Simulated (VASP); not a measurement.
# Ir (P6_3/mmc) in VASP: a series of runs

The runs below take Ir through single point, with r2SCAN.

All numbers are computed with VASP 6.6.1; they aren't measurements. Logs are shortened: lines on timing, memory, paths and dates and some standing lists are left out, and cuts for length are marked.

### Step 1. The cell of the first run

Symmetry: P6_3/mmc, No. 194, hexagonal system. Conventional cell: a = 2.710 Å, b = 2.710 Å, c = 4.396 Å, α = 90.00°, β = 90.00°, γ = 120.00°. Ir (site symmetry -6m2) has 12 Ir at 2.70 to 2.71 Å within 3.6 Å.

This isn't the form of Ir at room conditions, which is fcc.

### Step 2. Single point, r2SCAN

File POSCAR:

```
Ir
1.0
    2.7099561806      0.0000000028      0.0000000000
   -1.3549780928      2.3468908942      0.0000000000
    0.0000000000      0.0000000000      4.3959304961
Ir
2
Direct
    0.6666666667      0.3333333333      0.7500000000
    0.3333333333      0.6666666667      0.2500000000
```

File INCAR.step1:

```
SYSTEM = Ir
  PREC = Accurate
  ENCUT = 520
  ISMEAR = 1
  SIGMA = 0.1
  LREAL = .False.
  LASPH = .True.
  NELM = 100
  NBANDS = 16
  GGA = PE
  ALGO = Normal
  EDIFF = 1E-4
  LWAVE = .True.
  LCHARG = .False.
```

File INCAR.step2:

```
SYSTEM = Ir
  PREC = Accurate
  ENCUT = 520
  EDIFF = 1E-7
  ISMEAR = 1
  SIGMA = 0.1
  LREAL = .False.
  LASPH = .True.
  NELM = 100
  ALGO = Normal
  ISIF = 2
  LWAVE = .False.
  LCHARG = .False.
  METAGGA = R2SCAN
  LMIXTAU = .True.
  NBANDS = 16
  ISTART = 1
```

File KPOINTS:

```
Automatic mesh
0
Gamma
  14 14 8
  0 0 0
```

Potentials or basis: VASP PAW PBE potentials, release 64 (Ir).

On the command line:

```sh
cat potpaw_PBE.64/Ir/POTCAR > POTCAR
cp INCAR.step1 INCAR
mpirun -np 1 vasp_std > vasp.out
cp INCAR.step2 INCAR
mpirun -np 1 vasp_std > vasp.out
```

OUTCAR:

```text
SYSTEM = Ir
   PREC = Accurate
   ENCUT = 520
   EDIFF = 1E-7
   ISMEAR = 1
   LREAL = .False.
   LASPH = .True.
   NELM = 100
   ISIF = 2
   METAGGA = R2SCAN
   ISTART = 1

 ion  position               nearest neighbor table
   1  0.667  0.333  0.750-   2 2.70   2 2.70   2 2.70   2 2.70   2 2.70   2 2.70
   2  0.333  0.667  0.250-   1 2.70   1 2.70   1 2.70   1 2.70   1 2.70   1 2.70

  LATTYP: Found a hexagonal cell.
 ALAT       =     2.7099561806
 C/A-ratio  =     1.6221408034

  Lattice vectors:

 A1 = (   2.7099561806,   0.0000000028,   0.0000000000)
 A2 = (  -1.3549780928,   2.3468908942,   0.0000000000)
 A3 = (   0.0000000000,   0.0000000000,   4.3959304961)

Analysis of symmetry for initial positions (statically):
=====================================================================
 Subroutine PRICEL returns:
 Original cell was already a primitive cell.

 Routine SETGRP: Setting up the symmetry group for a
 hexagonal supercell.

 Subroutine GETGRP returns: Found 24 space group operations
 (whereof 12 operations were pure point group operations)
 out of a pool of 24 trial point group operations.

The static configuration has the point symmetry D_3d.
 The point group associated with its full space group is D_6h.

Analysis of symmetry for dynamics (positions and initial velocities):
=====================================================================
 Subroutine PRICEL returns:
 Original cell was already a primitive cell.

 Routine SETGRP: Setting up the symmetry group for a
 hexagonal supercell.

 Subroutine GETGRP returns: Found 24 space group operations
 (whereof 12 operations were pure point group operations)
 out of a pool of 24 trial point group operations.

The dynamic configuration has the point symmetry D_3d.
 The point group associated with its full space group is D_6h.

 Subroutine INISYM returns: Found 24 space group operations
 (whereof 12 operations are pure point group operations),
 and found     1 'primitive' translations

----------------------------------------------------------------------------------------

                                     Primitive cell

  volume of cell :      27.9580

  direct lattice vectors                    reciprocal lattice vectors
     2.709956181  0.000000003  0.000000000     0.369009657  0.213047825  0.000000000
    -1.354978093  2.346890894  0.000000000    -0.000000000  0.426095649  0.000000000
     0.000000000  0.000000000  4.395930496     0.000000000  0.000000000  0.227483124

[... 82 lines left out ...]
   NELM   =    100;   NELMIN=  2; NELMDL=  0     # of ELM steps
   EDIFF  = 0.1E-06   stopping-criterion for ELM
   LREAL  =      F    real-space projection
   EDIFFG = 0.1E-05   stopping-criterion for IOM
   NSW    =      0    number of steps for IOM
   IBRION =     -1    ionic relax: 0-MD 1-quasi-New 2-CG
   NFREE  =      0    steps in history (QN), initial steepest desc. (CG)
   ISIF   =      2    stress and relaxation
   ISYM   =      2    0-nonsym 1-usesym 2-fastsym
   POTIM  = 0.5000    time-step for ionic-motion
   TEBEG  =    0.0;   TEEND  =   0.0 temperature during run
   PSTRESS=    0.0 pullay stress
   NELECT =      18.0000    total number of electrons
   NUPDOWN=      -1.0000    fix difference up-down
   EMIN   =  10.00;   EMAX   =-10.00  energy-range for DOS
   EFERMI =   0.00;   METHOD = LEGACY
   ISMEAR =     1;   SIGMA  =   0.10  broadening in eV -4-tet -1-fermi 0-gaus
   EFERMI_NEDOS =   21; number of points for ismear=-14 and -15
   IALGO  =     38    algorithm
   IMIX   =      4    mixing-type and parameters
     AMIX     =   0.40;   BMIX     =  1.00
     AMIX_MAG =   1.60;   BMIX_MAG =  1.00
  volume/ion in A,a.u.               =      13.98        94.33
  Fermi-wavevector in a.u.,A,eV,Ry     =   1.413612  2.671340 27.188521  1.998300
  Thomas-Fermi vector in A             =   2.535240
   LORBIT       =      0    0 simple, 1 ext, 2 COOP (PROOUT), +10 PAW based schemes
   METAGGA = R2SCAN    functional components
   LHFCALC =     F    Hartree Fock is set to
   AEXX    =    0.0000 exact exchange contribution
   IVDW    =     0    specifies the selected vdW correction
   LEPSILON=     F    determine dielectric tensor
   LRPA    =     F    only Hartree local field effects (RPA)
 non-spin polarized calculation
 Methfessel and Paxton  Order N= 1 SIGMA  =   0.10
  energy-cutoff  :      520.00
  volume of cell :       27.96
 maximum number of plane-waves:       772
   NGX = 11   NGY = 11   NGZ = 17

 number of electron      18.0000001 magnetization

 Free energy of the ion-electron system (eV)
  ---------------------------------------------------
  ext. energy  EPLUGINS =         0.00000000
  ---------------------------------------------------
  free energy    TOTEN  =      -104.52476211 eV

  energy without entropy =     -104.52409540  energy(sigma->0) =     -104.52453987

 E-fermi :  10.5368     XC(G=0): -15.4185

 val. band max:       10.5363910729   @ k =   0.2857   0.0714   0.0000
 cond. band min:      10.5541634994   @ k =   0.1429   0.1429   0.3750
 fundamental gap:      0.0177724265
 Fermi energy:        10.5368113890

 k-point     1 :       0.0000    0.0000    0.0000
  band No.  band energies     occupation
      1      -1.2812      2.00000
      2       1.8545      2.00000
      3       6.3370      2.00000
      4       6.4465      2.00000
      5       6.4465      2.00000
      6       7.1416      2.00000
[... 433 lines left out ...]
      3       4.2447      2.00000
      4       5.1910      2.00000
      5       5.8941      2.00000
      6       6.1593      2.00000
[... 8 lines left out ...]
     15      24.7944      0.00000
     16      24.8842      0.00000

 [... further k-points ...]

------------------------ aborting loop because EDIFF is reached ----------------------------------------

  FORCE on cell =-STRESS in cart. coord.  units (eV):
  Direction    XX          YY          ZZ          XY          YZ          ZX
  --------------------------------------------------------------------------------------
  -------------------------------------------------------------------------------------
  Total        1.8617338      1.8617338      1.8995798     -0.0000000     -0.0000000      0.0000000
  in kB      106.6896225    106.6896225    108.8584465     -0.0000000     -0.0000000      0.0000000
  external PRESSURE =     107.4125638 kB  Pullay stress =       0.0000000 kB

 VOLUME and BASIS-vectors are now :
 -----------------------------------------------------------------------------
  energy-cutoff  :      520.00
  volume of cell :       27.96
      direct lattice vectors                 reciprocal lattice vectors
     2.709956181  0.000000003  0.000000000     0.369009657  0.213047825  0.000000000
    -1.354978093  2.346890894  0.000000000    -0.000000000  0.426095649  0.000000000
     0.000000000  0.000000000  4.395930496     0.000000000  0.000000000  0.227483124

 POSITION                                       TOTAL-FORCE (eV/Angst)
 -----------------------------------------------------------------------------------
      1.35498      0.78230      3.29695         0.000000     -0.000000      0.000000
     -0.00000      1.56459      1.09898        -0.000000      0.000000      0.000000
 -----------------------------------------------------------------------------------
    total drift:                               -0.000000      0.000000     -0.000000

  FREE ENERGIE OF THE ION-ELECTRON SYSTEM (eV)
  ---------------------------------------------------
  free  energy   TOTEN  =      -104.5247621096 eV

  energy  without entropy=     -104.5240953978  energy(sigma->0) =     -104.52453987
```

OUTCAR.step1:

```text
SYSTEM = Ir
   PREC = Accurate
   ENCUT = 520
   ISMEAR = 1
   LREAL = .False.
   LASPH = .True.
[... 680 lines left out ...]
      1.35498      0.78230      3.29695        -0.000000     -0.000000      0.000000
     -0.00000      1.56459      1.09898         0.000000      0.000000      0.000000
 -----------------------------------------------------------------------------------
    total drift:                               -0.000000      0.000000     -0.000000

  FREE ENERGIE OF THE ION-ELECTRON SYSTEM (eV)
  ---------------------------------------------------
  free  energy   TOTEN  =       -17.4856723775 eV

  energy  without entropy=      -17.4845860550  energy(sigma->0) =      -17.48531027
```

It took 3.3 min on 1 thread of AMD EPYC 7R13 (Zen 3), shared host; peak memory 0.15 GiB.

What came out:

- Free energy: -104.5248 eV
- Pressure: 10.7 GPa
- Band gap on the k mesh: zero (bands 9 and 10 overlap by 3.53 eV)

Caveat: the cell stands under pressure; the PAW data sets were made with another functional, which shifts forces and pressure a little; spin-orbit coupling is left out, which moves the levels of the heavy elements.

### Step 3. Single point, r2SCAN

This run uses another cell than the first one, of 14.05 Å³/atom.

File POSCAR:

```
Ir
1.0
    2.7144845075      0.0000000028      0.0000000000
   -1.3572422562      2.3508125402      0.0000000000
    0.0000000000      0.0000000000      4.4027546967
Ir
2
Direct
    0.6666666667      0.3333333333      0.7500000000
    0.3333333333      0.6666666667      0.2500000000
```

File INCAR.step1:

```
SYSTEM = Ir
ALGO = Normal ; EDIFF = 1E-4
ENCUT = 520 ; GGA = PE
ISMEAR = 1 ; LASPH = .TRUE.
LCHARG = .FALSE. ; LREAL = .FALSE.
LWAVE = .TRUE. ; NBANDS = 16
NELM = 100 ; PREC = Accurate
SIGMA = 0.1
```

File INCAR.step2:

```
SYSTEM = Ir
ALGO = Normal ; EDIFF = 1E-6
ENCUT = 520 ; ISIF = 2
ISMEAR = 1 ; ISTART = 1
LASPH = .TRUE. ; LCHARG = .FALSE.
LMIXTAU = .TRUE. ; LREAL = .FALSE.
LWAVE = .FALSE. ; METAGGA = R2SCAN
NBANDS = 16 ; NELM = 100
PREC = Accurate ; SIGMA = 0.1
```

File KPOINTS:

```
k-points
0
G
  14 14 8
  0 0 0
```

Potentials or basis: VASP PAW PBE potentials, release 64 (Ir).

On the command line:

```sh
cat potpaw_PBE.64/Ir/POTCAR > POTCAR
cp INCAR.step1 INCAR
mpirun -np 1 vasp_std > vasp.out
cp INCAR.step2 INCAR
mpirun -np 1 vasp_std > vasp.out
```

OUTCAR:

```text
SYSTEM = Ir
   EDIFF = 1E-6
   ENCUT = 520
   ISIF = 2
   ISMEAR = 1
   ISTART = 1
   LASPH = .TRUE.
   LREAL = .FALSE.
   METAGGA = R2SCAN
   NELM = 100
   PREC = Accurate

 ion  position               nearest neighbor table
   1  0.667  0.333  0.750-   2 2.70   2 2.70   2 2.70   2 2.70   2 2.70   2 2.70
   2  0.333  0.667  0.250-   1 2.70   1 2.70   1 2.70   1 2.70   1 2.70   1 2.70

  LATTYP: Found a hexagonal cell.
 ALAT       =     2.7144845075
 C/A-ratio  =     1.6219487290

  Lattice vectors:

 A1 = (   2.7144845075,   0.0000000028,   0.0000000000)
 A2 = (  -1.3572422562,   2.3508125402,   0.0000000000)
 A3 = (   0.0000000000,   0.0000000000,   4.4027546967)

Analysis of symmetry for initial positions (statically):
=====================================================================
 Subroutine PRICEL returns:
 Original cell was already a primitive cell.

 Routine SETGRP: Setting up the symmetry group for a
 hexagonal supercell.

 Subroutine GETGRP returns: Found 24 space group operations
 (whereof 12 operations were pure point group operations)
 out of a pool of 24 trial point group operations.

[... 158 lines left out ...]
  ext. energy  EPLUGINS =         0.00000000
  ---------------------------------------------------
  free energy    TOTEN  =      -104.53308589 eV

  energy without entropy =     -104.53243456  energy(sigma->0) =     -104.53286878

 E-fermi :  10.4493     XC(G=0): -15.3846

 val. band max:       10.4484059877   @ k =   0.2857   0.0714   0.0000
 cond. band min:      10.4664095315   @ k =   0.1429   0.1429   0.3750
 fundamental gap:      0.0180035439
 Fermi energy:        10.4492509261

 k-point     1 :       0.0000    0.0000    0.0000
  band No.  band energies     occupation
      1      -1.3125      2.00000
      2       1.8231      2.00000
      3       6.2825      2.00000
      4       6.3906      2.00000
      5       6.3906      2.00000
      6       7.0801      2.00000
[... 433 lines left out ...]
      3       4.1999      2.00000
      4       5.1411      2.00000
      5       5.8411      2.00000
      6       6.1043      2.00000
[... 8 lines left out ...]
     15      24.6462      0.00000
     16      24.7393      0.00000

 [... further k-points ...]
[... 5 lines left out ...]
  --------------------------------------------------------------------------------------
  -------------------------------------------------------------------------------------
  Total        1.5074689      1.5074689      1.5450553     -0.0000000     -0.0000000      0.0000000
  in kB       85.9664697     85.9664697     88.1099084     -0.0000000     -0.0000000      0.0000000
  external PRESSURE =      86.6809492 kB  Pullay stress =       0.0000000 kB

 VOLUME and BASIS-vectors are now :
 -----------------------------------------------------------------------------
  energy-cutoff  :      520.00
  volume of cell :       28.10
      direct lattice vectors                 reciprocal lattice vectors
     2.714484507  0.000000003  0.000000000     0.368394071  0.212692417  0.000000000
    -1.357242256  2.350812540  0.000000000    -0.000000000  0.425384833  0.000000000
     0.000000000  0.000000000  4.402754697     0.000000000  0.000000000  0.227130528

 POSITION                                       TOTAL-FORCE (eV/Angst)
 -----------------------------------------------------------------------------------
      1.35724      0.78360      3.30207         0.000000     -0.000000      0.000000
     -0.00000      1.56721      1.10069        -0.000000      0.000000      0.000000
 -----------------------------------------------------------------------------------
    total drift:                                0.000000     -0.000000     -0.000000

  FREE ENERGIE OF THE ION-ELECTRON SYSTEM (eV)
  ---------------------------------------------------
  free  energy   TOTEN  =      -104.5330858866 eV

  energy  without entropy=     -104.5324345586  energy(sigma->0) =     -104.53286878
```

Wall time 2.9 min (1 thread of AMD EPYC 7R13 (Zen 3), shared host); peak memory 0.15 GiB.

What came out:

```yaml
Free_energy: -104.5331 eV
Pressure: 8.7 GPa
Band_gap_on_the_k_mesh: zero (bands 9 and 10 overlap by 3.50 eV)
```

Levels at points of the mesh, in eV from the Fermi level:
```tsv
k point	band 7	band 8	band 9	band 10	band 11	band 12
(0.00, 0.00, 0.00)	-3.37	-2.53	-2.53	-0.83	0.27	0.27
(0.50, 0.00, 0.00)	-3.16	0.74	1.00	1.18	3.12	4.67
(0.00, 0.00, 0.50)	-4.19	-4.19	-0.52	-0.52	-0.52	-0.52
(0.50, 0.00, 0.50)	-1.02	-1.02	1.00	1.00	2.13	2.13
```

Caveat: the cell stands under pressure; the PAW data sets were made with another functional, which shifts forces and pressure a little; spin-orbit coupling is left out, which moves the levels of the heavy elements.
